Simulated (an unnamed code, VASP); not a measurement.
# Ag: VASP beside the unnamed code

```xyz
1
Lattice="0.0000 1.9997 1.9997 1.9997 0.0000 1.9997 1.9997 1.9997 0.0000" Properties=species:S:1:pos:R:3 pbc="T T T"
Ag    0.0000    0.0000    0.0000
```

Alike in both runs: task single point; functional LDA; k mesh 13 × 13 × 13; occupations gaussian, width 0.01 eV; no spin polarisation.

|  | VASP | unnamed code |
| --- | --- | --- |
| version | VASP 6.6.1 | unnamed code |
| potentials or method | VASP PAW LDA potentials, release 64 (Ag), cutoff 520 eV | plane waves (420 eV) with PAW, scalar-relativistic |
| valence electrons in the cell | 11 | 19 |

|  | VASP | unnamed code | unnamed code less VASP |
| --- | --- | --- | --- |
| pressure (GPa) | 0.1 | -0.1 | -0.14 |

LDA's correlation is that of Perdew and Zunger in VASP and of Perdew and Wang (1992) in the unnamed code. VASP's potentials hold 11 valence electrons a cell and the unnamed code's 19, so a difference there can come from the potentials and not from the codes.

How long it took:

- unnamed code: 0.73 s of wall time on 2 threads of an Intel Xeon 6975P-C (Granite Rapids), started by `dft run input.yaml --threads 2 --pin off --max-ram 5120MiB --backend cpu --events-out ev --progress --plain --runs-dir out`.

Each run was timed once on a shared host, so it is rough. A run may also have computed things that aren't shown. The unnamed code was a development build. These times show the scale of the cost.
